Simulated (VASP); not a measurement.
# Be4Te3S (P-43m) in VASP: single point with PBE

Aim: the single point of Be4Te3S with PBE.

All numbers are computed with VASP 6.6.1; they aren't measurements. Logs are shortened: lines on timing, memory, paths and dates and some standing lists are left out, and cuts for length are marked.

## (1) The cell of the first run

The structure is cubic, space group P-43m (No. 215). The conventional cell has a = 5.466 Å, b = 5.466 Å, c = 5.466 Å, α = 90.00°, β = 90.00°, γ = 90.00°. Within 2.9 Å of S (site symmetry -43m) lie 4 Be at 2.20 Å. Be (site symmetry 3m) has 1 S at 2.20 Å and 3 Te at 2.43 Å within 2.9 Å. Te (site symmetry -42m) has 4 Be at 2.43 Å within 3.2 Å.

## (2) Single point, PBE, non-collinear spin, zero start, spin-orbit coupling

Input file INCAR:

```
SYSTEM = Be4Te3S
  PREC = Accurate
  ENCUT = 520
  EDIFF = 1E-6
  ISMEAR = 0
  SIGMA = 0.01
  LREAL = .False.
  LASPH = .True.
  NELM = 150
  ALGO = Normal
  ISIF = 2
  LWAVE = .False.
  LCHARG = .False.
  MAGMOM = 0 0 0 0 0 0 0 0 0 0 0 0 0 0 0 0 0 0 0 0 0 0 0 0
  LORBIT = 11
  LSORBIT = .True.
  GGA_COMPAT = .False.
  LORBMOM = .True.
  GGA = PE
  NBANDS = 50
```

Input file KPOINTS:

```
Automatic mesh
0
Gamma
  6 6 6
  0 0 0
```

Input file POSCAR:

```
Be4Te3S
1.0
    5.4655238772      0.0000000000      0.0000000000
    0.0000000000      5.4655238772      0.0000000000
    0.0000000000      0.0000000000      5.4655238772
S Be Te
1 4 3
Direct
    0.0000000000      0.0000000000      0.0000000000
    0.7679477863      0.7679477863      0.7679477863
    0.2320522137      0.2320522137      0.7679477863
    0.2320522137      0.7679477863      0.2320522137
    0.7679477863      0.2320522137      0.2320522137
    0.5000000000      0.5000000000      0.0000000000
    0.5000000000      0.0000000000      0.5000000000
    0.0000000000      0.5000000000      0.5000000000
```

Potentials or basis: VASP PAW PBE potentials, release 64 (S, Be, Te).

Started as:

```console
$ cat potpaw_PBE.64/S/POTCAR potpaw_PBE.64/Be/POTCAR potpaw_PBE.64/Te/POTCAR > POTCAR
$ mpirun -np 1 vasp_ncl > vasp.out
```

OUTCAR:

```text
SYSTEM = Be4Te3S
   PREC = Accurate
   ENCUT = 520
   EDIFF = 1E-6
   ISMEAR = 0
   LREAL = .False.
   LASPH = .True.
   NELM = 150
   ISIF = 2
   LORBIT = 11
   LSORBIT = .True.
   GGA = PE

 ion  position               nearest neighbor table
   1  0.000  0.000  0.000-   2 2.20   3 2.20   4 2.20   5 2.20
   2  0.768  0.768  0.768-   1 2.20   6 2.43   7 2.43   8 2.43
   3  0.232  0.232  0.768-   1 2.20   6 2.43   7 2.43   8 2.43
   4  0.232  0.768  0.232-   1 2.20   6 2.43   7 2.43   8 2.43
   5  0.768  0.232  0.232-   1 2.20   6 2.43   7 2.43   8 2.43
   6  0.500  0.500  0.000-   2 2.43   3 2.43   4 2.43   5 2.43
   7  0.500  0.000  0.500-   2 2.43   3 2.43   4 2.43   5 2.43
   8  0.000  0.500  0.500-   2 2.43   3 2.43   4 2.43   5 2.43

  LATTYP: Found a simple cubic cell.
 ALAT       =     5.4655238772

  Lattice vectors:

 A1 = (   5.4655238772,   0.0000000000,   0.0000000000)
 A2 = (   0.0000000000,   5.4655238772,   0.0000000000)
 A3 = (   0.0000000000,   0.0000000000,   5.4655238772)

Analysis of symmetry for initial positions (statically):
=====================================================================
 Subroutine PRICEL returns:
 Original cell was already a primitive cell.

 Routine SETGRP: Setting up the symmetry group for a
 simple cubic supercell.

 Subroutine GETGRP returns: Found 24 space group operations
 (whereof 24 operations were pure point group operations)
 out of a pool of 48 trial point group operations.

The static configuration has the point symmetry T_d .

Analysis of symmetry for dynamics (positions and initial velocities):
=====================================================================
 Subroutine PRICEL returns:
 Original cell was already a primitive cell.

 Routine SETGRP: Setting up the symmetry group for a
 simple cubic supercell.

 Subroutine GETGRP returns: Found 24 space group operations
 (whereof 24 operations were pure point group operations)
 out of a pool of 48 trial point group operations.

The dynamic configuration has the point symmetry T_d .

Analysis of structural, dynamic, and magnetic symmetry:
=====================================================================
 Subroutine PRICEL returns:
 Original cell was already a primitive cell.

 Routine SETGRP: Setting up the symmetry group for a
 simple cubic supercell.

 Subroutine GETGRP returns: Found 24 space group operations
 (whereof 24 operations were pure point group operations)
 out of a pool of 48 trial point group operations.

The overall configuration has the point symmetry T_d .

[... 1354 lines left out ...]
 # of ion     p       d       tot
 ----------------------------------------
  1        -0.000   0.000  -0.000
  2         0.000   0.000   0.000
  3        -0.000   0.000  -0.000
  4        -0.000   0.000  -0.000
  5         0.000   0.000   0.000
  6        -0.000   0.000   0.000
  7         0.000   0.000   0.000
  8        -0.000  -0.000  -0.000
 ----------------------------------------
           -0.000   0.000  -0.000

 orbital moment (z)

 # of ion     p       d       tot
 ----------------------------------------
  1         0.000   0.000   0.000
  2         0.000   0.000   0.000
  3         0.000   0.000   0.000
  4        -0.000   0.000  -0.000
  5        -0.000   0.000  -0.000
  6         0.000   0.000   0.000
  7         0.000  -0.000  -0.000
  8         0.000   0.000   0.000
 ----------------------------------------
           -0.000   0.000  -0.000

 Spin-Orbit-Coupling matrix elements

 Ion:    1  E_soc:     -0.0015718
 l=   1
     0.0000000    -0.0002620    -0.0002620
    -0.0002620     0.0000000    -0.0002620
    -0.0002620    -0.0002620     0.0000000
 l=   2
     0.0000000     0.0000000     0.0000000     0.0000000     0.0000000
     0.0000000     0.0000000     0.0000000     0.0000000     0.0000000
     0.0000000     0.0000000     0.0000000     0.0000000     0.0000000
     0.0000000     0.0000000     0.0000000     0.0000000     0.0000000
     0.0000000     0.0000000     0.0000000     0.0000000     0.0000000
 l=   3
     0.0000000     0.0000000     0.0000000     0.0000000     0.0000000     0.0000000     0.0000000
     0.0000000     0.0000000     0.0000000     0.0000000     0.0000000     0.0000000     0.0000000
     0.0000000     0.0000000     0.0000000     0.0000000     0.0000000     0.0000000     0.0000000
     0.0000000     0.0000000     0.0000000     0.0000000     0.0000000     0.0000000     0.0000000
[... 129 lines left out ...]
 l=   2
     0.0000000    -0.0000599     0.0000000    -0.0000485    -0.0000788
    -0.0000599     0.0000000    -0.0000541    -0.0000599    -0.0000180
     0.0000000    -0.0000541     0.0000000    -0.0000596     0.0000000
    -0.0000485    -0.0000599    -0.0000596     0.0000000    -0.0000192
    -0.0000788    -0.0000180     0.0000000    -0.0000192     0.0000000
 l=   3
     0.0000000     0.0000000     0.0000000     0.0000000     0.0000000     0.0000000     0.0000000
     0.0000000     0.0000000     0.0000000     0.0000000     0.0000000     0.0000000     0.0000000
     0.0000000     0.0000000     0.0000000     0.0000000     0.0000000     0.0000000     0.0000000
     0.0000000     0.0000000     0.0000000     0.0000000     0.0000000     0.0000000     0.0000000
     0.0000000     0.0000000     0.0000000     0.0000000     0.0000000     0.0000000     0.0000000
     0.0000000     0.0000000     0.0000000     0.0000000     0.0000000     0.0000000     0.0000000
     0.0000000     0.0000000     0.0000000     0.0000000     0.0000000     0.0000000     0.0000000

 total charge

# of ion       s       p       d       tot
------------------------------------------
    1        1.307   2.439   0.000   3.746
    2        0.368   0.569   0.000   0.937
    3        0.368   0.569   0.000   0.937
    4        0.368   0.569   0.000   0.937
    5        0.368   0.569   0.000   0.937
    6        1.332   2.160   0.034   3.525
    7        1.332   2.160   0.034   3.525
    8        1.332   2.160   0.034   3.525
--------------------------------------------------
tot          6.776  11.194   0.102  18.071

 magnetization (x)

# of ion       s       p       d       tot
------------------------------------------
    1       -0.000   0.000   0.000   0.000
    2        0.000  -0.000   0.000   0.000
    3       -0.000  -0.000   0.000  -0.000
    4       -0.000   0.000   0.000  -0.000
    5        0.000   0.000   0.000   0.000
    6        0.000  -0.000   0.000  -0.000
    7        0.000  -0.000  -0.000  -0.000
    8       -0.000  -0.000  -0.000  -0.000
--------------------------------------------------
tot          0.000  -0.000  -0.000  -0.000

 magnetization (y)

# of ion       s       p       d       tot
------------------------------------------
    1       -0.000   0.000   0.000  -0.000
    2       -0.000   0.000   0.000  -0.000
    3       -0.000  -0.000   0.000  -0.000
    4       -0.000   0.000   0.000  -0.000
    5        0.000   0.000   0.000   0.000
    6       -0.000   0.000   0.000   0.000
    7        0.000   0.000   0.000   0.000
    8       -0.000   0.000   0.000  -0.000
--------------------------------------------------
tot         -0.000   0.000   0.000  -0.000

 magnetization (z)

# of ion       s       p       d       tot
------------------------------------------
    1        0.000   0.000   0.000   0.000
    2        0.000   0.000   0.000   0.000
    3       -0.000  -0.000   0.000  -0.000
    4        0.000   0.000   0.000   0.000
    5        0.000  -0.000   0.000   0.000
    6       -0.000   0.000   0.000   0.000
    7        0.000   0.000  -0.000  -0.000
    8        0.000  -0.000  -0.000  -0.000
--------------------------------------------------
tot          0.000   0.000  -0.000   0.000
```

Run time: 6.3 min. Hardware: 1 thread of Intel Xeon (Emerald Rapids), shared host; peak memory 0.71 GiB.

Results:

- Free energy: -32.5879 eV
- Pressure: 0.4 GPa
- Largest force: 0.043 eV/Å
- Net moment: 0.00 μB per cell
- Valence electrons inside the program's atomic spheres: S 3.75; Be 0.94; Te 3.52

Forces on the atoms (eV/Å):
```
S    0.000  0.000  0.000
Be   0.025  0.025  0.025
Be  -0.025 -0.025  0.025
Be  -0.025  0.025 -0.025
Be   0.025 -0.025 -0.025
Te   0.000  0.000  0.000
Te   0.000  0.000  0.000
Te   0.000  0.000  0.000
```

Moments on the atoms (μB; x, y, z):
```
S   0.00 0.00 0.00
Be  0.00 0.00 0.00
Be  0.00 0.00 0.00
Be  0.00 0.00 0.00
Be  0.00 0.00 0.00
Te  0.00 0.00 0.00
Te  0.00 0.00 0.00
Te  0.00 0.00 0.00
```
